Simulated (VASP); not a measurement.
# Zr2F3 (R-3m) in VASP: further runs

Runs on Zr2F3. Level: PBE. Tasks: single point.

Program: VASP 6.6.1. These are calculated values, not measurements. Logs are shortened: lines on timing, memory, paths and dates and some standing lists are left out, and cuts for length are marked.

**1. The cell of the first run**

The structure is trigonal, space group R-3m (No. 166). Conventional cell: a = 4.630 Å, b = 4.630 Å, c = 11.211 Å, α = 90.00°, β = 90.00°, γ = 120.00°. Within 3.1 Å of Zr (site symmetry 3m) lie 9 F at 2.36 to 2.93 Å and 3 Zr at 2.68 Å. Within 3.1 Å of F (site symmetry 2/m) lie 4 F at 2.32 Å and 6 Zr at 2.36 to 2.93 Å.

The cell was generated, and may not be a known phase.

**2. Single point, PBE**

Contents of INCAR:

```
PREC = Accurate ; ENCUT = 520
EDIFF = 1E-6 ; ISMEAR = 0
SIGMA = 0.1 ; LREAL = False
LASPH = True ; NELM = 100
ALGO = Normal ; ISIF = 2
LWAVE = False ; LCHARG = False
GGA = PE ; NBANDS = 30
```

Contents of KPOINTS:

```
regular mesh
0
Gamma
  6 6 6
```

Contents of POSCAR:

```
Zr2F3
1.0
    2.3152289700      1.3366980700      3.7369480100
   -2.3152289700      1.3366980700      3.7369480100
    0.0000000000     -2.6733961400      3.7369480100
Zr F
2 3
Direct
    0.6598195500      0.6598195500      0.6598195500
    0.3401804500      0.3401804500      0.3401804500
    0.0000000000      0.0000000000      0.5000000000
    0.5000000000      0.0000000000      0.0000000000
    0.0000000000      0.5000000000      0.0000000000
```

Potentials or basis: VASP PAW PBE potentials, release 64 (Zr_sv, F).

Launch:

```
> cat potpaw_PBE.64/Zr_sv/POTCAR potpaw_PBE.64/F/POTCAR > POTCAR
> mpirun -np 1 vasp_std > vasp.out
```

OUTCAR:

```text
PREC = Accurate
   ENCUT = 520
   EDIFF = 1E-6
   ISMEAR = 0
   LREAL = False
   LASPH = True
   NELM = 100
   ISIF = 2
   GGA = PE

 ion  position               nearest neighbor table
   1  0.660  0.660  0.660-   4 2.36   5 2.36   3 2.36   2 2.68   2 2.68   2 2.68   2 3.58
   2  0.340  0.340  0.340-   4 2.36   5 2.36   3 2.36   1 2.68   1 2.68   1 2.68   1 3.58
   3  0.000  0.000  0.500-   1 2.36   2 2.36
   4  0.500  0.000  0.000-   1 2.36   2 2.36
   5  0.000  0.500  0.000-   1 2.36   2 2.36

  LATTYP: Found a trigonal (rhomboedric) cell.
 ALAT       =     4.5947608581
 COS(alpha) =     0.4922007369

  Lattice vectors:

 A1 = (   2.3152289700,   1.3366980700,   3.7369480100)
 A2 = (  -2.3152289700,   1.3366980700,   3.7369480100)
 A3 = (   0.0000000000,  -2.6733961400,   3.7369480100)

Analysis of symmetry for initial positions (statically):
=====================================================================
 Subroutine PRICEL returns:
 Original cell was already a primitive cell.

 Routine SETGRP: Setting up the symmetry group for a
 trigonal (rhombohedral) supercell.

 Subroutine GETGRP returns: Found 12 space group operations
 (whereof 12 operations were pure point group operations)
 out of a pool of 12 trial point group operations.

The static configuration has the point symmetry D_3d.

Analysis of symmetry for dynamics (positions and initial velocities):
=====================================================================
 Subroutine PRICEL returns:
 Original cell was already a primitive cell.

 Routine SETGRP: Setting up the symmetry group for a
 trigonal (rhombohedral) supercell.

 Subroutine GETGRP returns: Found 12 space group operations
 (whereof 12 operations were pure point group operations)
 out of a pool of 12 trial point group operations.

The dynamic configuration has the point symmetry D_3d.

 Subroutine INISYM returns: Found 12 space group operations
 (whereof 12 operations are pure point group operations),
 and found     1 'primitive' translations

----------------------------------------------------------------------------------------

                                     Primitive cell

  volume of cell :      69.3898

  direct lattice vectors                    reciprocal lattice vectors
     2.315228970  1.336698070  3.736948010     0.215961361  0.124685350  0.089199350
    -2.315228970  1.336698070  3.736948010    -0.215961361  0.124685350  0.089199350
     0.000000000 -2.673396140  3.736948010     0.000000000 -0.249370700  0.089199350

  length of vectors
     4.594760858  4.594760858  4.594760859     0.264843860  0.264843860  0.264843860

  position of ions in fractional coordinates (direct lattice)
     0.659819550  0.659819550  0.659819550
     0.340180450  0.340180450  0.340180450
     0.000000000  0.000000000  0.500000000
     0.500000000  1.000000000  0.000000000
     1.000000000  0.500000000  0.000000000

  ion indices of the primitive-cell ions
   primitive index   ion index
                 1           1
                 2           2
                 3           3
                 4           4
                 5           5

----------------------------------------------------------------------------------------

 KPOINTS: regular mesh

Automatic generation of k-mesh.
 Grid dimensions read from file:
 generate k-points for:    6    6    6

 Generating k-lattice:

  Cartesian coordinates                     Fractional coordinates (reciprocal lattice)
     0.035993560  0.020780892  0.014866558     0.166666667  0.000000000  0.000000000
    -0.035993560  0.020780892  0.014866558     0.000000000  0.166666667  0.000000000
     0.000000000 -0.041561783  0.014866558     0.000000000  0.000000000  0.166666667

  Length of vectors
     0.044140643  0.044140643  0.044140643

  Shift w.r.t. Gamma in fractional coordinates (k-lattice)
     0.000000000  0.000000000  0.000000000

 Subroutine IBZKPT returns following result:
 ===========================================

 Found     32 irreducible k-points:

 Following reciprocal coordinates:
            Coordinates               Weight
  0.000000  0.000000  0.000000      1.000000
  0.166667  0.000000 -0.000000      6.000000
  0.333333 -0.000000 -0.000000      6.000000
  0.500000  0.000000  0.000000      3.000000
  0.166667  0.166667 -0.000000      6.000000
  0.333333  0.166667 -0.000000     12.000000
[... 16 lines left out ...]
  0.500000  0.500000  0.166667      6.000000
 -0.333333  0.500000  0.166667     12.000000
 [... further k-points ...]
   k-points           NKPTS =     32   k-points in BZ     NKDIM =     32   number of bands    NBANDS=     30
   number of dos      NEDOS =    301   number of ions     NIONS =      5
   total plane-waves  NPLWV =  46656
   dimension x,y,z NGX =    36 NGY =   36 NGZ =   36
   dimension x,y,z NGXF=    72 NGYF=   72 NGZF=   72
   ions per type =               2   3
   NGX,Y,Z   is equivalent  to a cutoff of  13.03, 13.03, 13.03 a.u.
   NGXF,Y,Z  is equivalent  to a cutoff of  26.05, 26.05, 26.05 a.u.
 SYSTEM =  unknown system
   PREC   = accura    normal or accurate (medium, high low for compatibility)
   ISTART =      0    job   : 0-new  1-cont  2-samecut
   ICHARG =      2    charge: 1-file 2-atom 10-const
   ISPIN  =      1    spin polarized calculation?
   LNONCOLLINEAR =      F non collinear calculations
   LSORBIT =      F    spin-orbit coupling
   LASPH  =      T    aspherical Exc in radial PAW
   ENCUT  =  520.0 eV  38.22 Ry    6.18 a.u.   8.54  8.54  8.54*2*pi/ulx,y,z
   NELM   =    100;   NELMIN=  2; NELMDL= -5     # of ELM steps
   EDIFF  = 0.1E-05   stopping-criterion for ELM
   LREAL  =      F    real-space projection
   EDIFFG = 0.1E-04   stopping-criterion for IOM
   NSW    =      0    number of steps for IOM
   IBRION =     -1    ionic relax: 0-MD 1-quasi-New 2-CG
   NFREE  =      0    steps in history (QN), initial steepest desc. (CG)
   ISIF   =      2    stress and relaxation
   ISYM   =      2    0-nonsym 1-usesym 2-fastsym
   POTIM  = 0.5000    time-step for ionic-motion
   TEBEG  =    0.0;   TEEND  =   0.0 temperature during run
   PSTRESS=    0.0 pullay stress
   NELECT =      45.0000    total number of electrons
   NUPDOWN=      -1.0000    fix difference up-down
   EMIN   =  10.00;   EMAX   =-10.00  energy-range for DOS
   EFERMI =   0.00;   METHOD = LEGACY
   ISMEAR =     0;   SIGMA  =   0.10  broadening in eV -4-tet -1-fermi 0-gaus
   EFERMI_NEDOS =   21; number of points for ismear=-14 and -15
   IALGO  =     38    algorithm
   IMIX   =      4    mixing-type and parameters
     AMIX     =   0.40;   BMIX     =  1.00
     AMIX_MAG =   1.60;   BMIX_MAG =  1.00
  volume/ion in A,a.u.               =      13.88        93.65
  Fermi-wavevector in a.u.,A,eV,Ry     =   1.417035  2.677807 27.320325  2.007987
  Thomas-Fermi vector in A             =   2.538307
   LORBIT       =      0    0 simple, 1 ext, 2 COOP (PROOUT), +10 PAW based schemes
   GGA     = PE    functional components
   LHFCALC =     F    Hartree Fock is set to
   AEXX    =    0.0000 exact exchange contribution
   IVDW    =     0    specifies the selected vdW correction
   LEPSILON=     F    determine dielectric tensor
   LRPA    =     F    only Hartree local field effects (RPA)
 non-spin polarized calculation
 Gauss-broadening in eV      SIGMA  =   0.10
  energy-cutoff  :      520.00
  volume of cell :       69.39
 maximum number of plane-waves:      1887
 NGX is ok and might be reduce to    36

 number of electron      44.9999974 magnetization

 Free energy of the ion-electron system (eV)
  ---------------------------------------------------
  ext. energy  EPLUGINS =         0.00000000
  ---------------------------------------------------
  free energy    TOTEN  =       -28.91857591 eV

  energy without entropy =      -28.89927205  energy(sigma->0) =      -28.90892398

 E-fermi :   7.5799     XC(G=0): -10.8689

 val. band max:        7.5787210524   @ k =   0.3333  -0.0000  -0.0000
 cond. band min:       7.6383999062   @ k =  -0.1667   0.1667   0.0000
 fundamental gap:      0.0596788538
 Fermi energy:         7.5798669399

 k-point     1 :       0.0000    0.0000    0.0000
  band No.  band energies     occupation
      1     -41.8054      2.00000
      2     -41.3110      2.00000
      3     -20.3432      2.00000
      4     -20.3432      2.00000
      5     -20.0782      2.00000
      6     -19.8814      2.00000
[... 22 lines left out ...]
     29      11.2530      0.00000
     30      11.2530      0.00000

 k-point     2 :       0.1667    0.0000   -0.0000
  band No.  band energies     occupation
      1     -41.7774      2.00000
      2     -41.3411      2.00000
      3     -20.3669      2.00000
      4     -20.3017      2.00000
      5     -20.0657      2.00000
      6     -19.8985      2.00000
[... 22 lines left out ...]
     29      11.2608      0.00000
     30      11.5631      0.00000

 k-point     3 :       0.3333   -0.0000   -0.0000
  band No.  band energies     occupation
      1     -41.7047      2.00000
      2     -41.4179      2.00000
      3     -20.4114      2.00000
      4     -20.2595      2.00000
      5     -19.9772      2.00000
      6     -19.9295      2.00000
[... 22 lines left out ...]
     29      11.4352      0.00000
     30      12.0427      0.00000

 k-point     4 :       0.5000    0.0000    0.0000
  band No.  band energies     occupation
      1     -41.6464      2.00000
      2     -41.4783      2.00000
      3     -20.4325      2.00000
      4     -20.2590      2.00000
      5     -19.9437      2.00000
      6     -19.8894      2.00000
[... 616 lines left out ...]
     29      11.3955      0.00000
     30      11.7342      0.00000

 k-point    23 :       0.5000    0.5000    0.1667
  band No.  band energies     occupation
      1     -41.6982      2.00000
      2     -41.4230      2.00000
      3     -20.4684      2.00000
      4     -20.3249      2.00000
      5     -20.1076      2.00000
      6     -19.8447      2.00000
[... 22 lines left out ...]
     29      10.9803      0.00000
     30      11.5338      0.00000

 k-point    24 :      -0.3333    0.5000    0.1667
  band No.  band energies     occupation
      1     -41.6397      2.00000
      2     -41.4840      2.00000
      3     -20.5275      2.00000
      4     -20.2403      2.00000
      5     -19.9501      2.00000
      6     -19.9029      2.00000
[... 22 lines left out ...]
     29      11.4832      0.00000
     30      11.7390      0.00000

 [... further k-points ...]

------------------------ aborting loop because EDIFF is reached ----------------------------------------

  FORCE on cell =-STRESS in cart. coord.  units (eV):
  Direction    XX          YY          ZZ          XY          YZ          ZX
  --------------------------------------------------------------------------------------
  -------------------------------------------------------------------------------------
  Total        9.8029437      9.8029437     -8.9091719      0.0000000      0.0000000      0.0000000
  in kB      226.3453174    226.3453177   -205.7085520      0.0000000      0.0000000      0.0000000
  external PRESSURE =      82.3273611 kB  Pullay stress =       0.0000000 kB

 VOLUME and BASIS-vectors are now :
 -----------------------------------------------------------------------------
  energy-cutoff  :      520.00
  volume of cell :       69.39
      direct lattice vectors                 reciprocal lattice vectors
     2.315228970  1.336698070  3.736948010     0.215961361  0.124685350  0.089199350
    -2.315228970  1.336698070  3.736948010    -0.215961361  0.124685350  0.089199350
     0.000000000 -2.673396140  3.736948010     0.000000000 -0.249370700  0.089199350

 POSITION                                       TOTAL-FORCE (eV/Angst)
 -----------------------------------------------------------------------------------
      0.00000      0.00000      7.39713         0.000000     -0.000000      1.175311
      0.00000      0.00000      3.81371         0.000000     -0.000000     -1.175311
      0.00000     -1.33670      1.86847        -0.000000     -0.000000     -0.000000
      1.15761      0.66835      1.86847         0.000000      0.000000     -0.000000
     -1.15761      0.66835      1.86847        -0.000000     -0.000000      0.000000
 -----------------------------------------------------------------------------------
    total drift:                                0.000000      0.000000      0.000000

  FREE ENERGIE OF THE ION-ELECTRON SYSTEM (eV)
  ---------------------------------------------------
  free  energy   TOTEN  =       -28.9185759078 eV

  energy  without entropy=      -28.8992720527  energy(sigma->0) =      -28.90892398
```

It took 87 s on 1 thread of Intel Xeon Platinum 8259CL at 2.50GHz (Skylake/Cascade Lake), shared host; peak memory 0.22 GiB.

Results:

```yaml
Free_energy: -28.9186 eV
Pressure: 8.2 GPa
Largest_force: 1.175 eV/Å
Band_gap_on_the_k_mesh: zero (an odd number of electrons rules out a gap without spin polarisation)
```

Forces on the atoms (eV/Å):
```
Zr   0.000  0.000  1.175
Zr   0.000  0.000 -1.175
F    0.000  0.000  0.000
F    0.000  0.000  0.000
F    0.000  0.000  0.000
```

Stress tensor (GPa, compression positive):
```
 22.63   0.00   0.00
  0.00  22.63   0.00
  0.00   0.00 -20.57
```

Caveat: the stress differs along the axes, from -21 to 23 GPa; an odd number of electrons without spin polarisation forces a metal; a magnetic or distorted state may lie lower.

**3. Single point, PBE**

This run uses another cell than the first one, of 17.45 Å³/atom.

Contents of INCAR:

```
ALGO = Normal
EDIFF = 1E-6
ENCUT = 520
GGA = PE
ISIF = 2
ISMEAR = 0
LASPH = T
LCHARG = T
LELF = T
LREAL = F
LVHAR = T
LWAVE = F
NBANDS = 30
NELM = 80
PREC = Accurate
SIGMA = 0.1
```

Contents of KPOINTS:

```
k-points
0
Gamma
  6 6 6
```

Contents of POSCAR:

```
Zr2F3
1.0
    3.5331888355      2.0398875253      2.0180133037
   -3.5331888355      2.0398875253      2.0180133037
    0.0000000000     -4.0797750505      2.0180133037
Zr F
2 3
Direct
    0.7343067647      0.7343067647      0.7343067647
    0.2656932353      0.2656932353      0.2656932353
    0.0000000000      0.0000000000      0.5000000000
    0.5000000000      0.0000000000      0.0000000000
    0.0000000000      0.5000000000      0.0000000000
```

Potentials or basis: VASP PAW PBE potentials, release 64 (Zr_sv, F).

Launch:

```
> cat potpaw_PBE.64/Zr_sv/POTCAR potpaw_PBE.64/F/POTCAR > POTCAR
> mpirun -np 1 vasp_std > vasp.out
```

Wall time 1.8 min (1 thread of Intel Xeon Platinum 8259CL at 2.50GHz (Skylake/Cascade Lake), shared host); peak memory 0.23 GiB.

The run converged. Its results:

```yaml
Free_energy: -32.6292 eV
Pressure: 0.2 GPa
Largest_force: 0.036 eV/Å
Band_gap_on_the_k_mesh: zero (an odd number of electrons rules out a gap without spin polarisation)
```

Forces on the atoms (eV/Å):
```
Zr   0.000  0.000 -0.036
Zr   0.000  0.000  0.036
F    0.000  0.000  0.000
F    0.000  0.000  0.000
F    0.000  0.000  0.000
```

Stress tensor (GPa, compression positive):
```
 0.31  0.00  0.00
 0.00  0.31  0.00
 0.00  0.00 -0.13
```

Levels at points of the mesh, in eV from the Fermi level:
```tsv
k point	band 20	band 21	band 22	band 23	band 24	band 25	band 26	band 27
(0.00, 0.00, 0.00)	-6.27	-2.61	-0.45	0.15	0.15	0.35	0.35	2.66
(0.50, 0.00, 0.00)	-6.46	-0.32	-0.16	-0.16	0.64	1.09	1.50	1.68
(0.50, 0.50, 0.00)	-6.49	-1.73	-0.69	-0.16	0.90	1.40	1.45	2.29
(0.50, 0.50, 0.50)	-6.50	-0.02	0.32	0.32	1.08	1.08	1.32	1.99
```

Caveat: an odd number of electrons without spin polarisation forces a metal; a magnetic or distorted state may lie lower.

The gap in the log of VASP goes by the Fermi energy; the results here count the filled bands.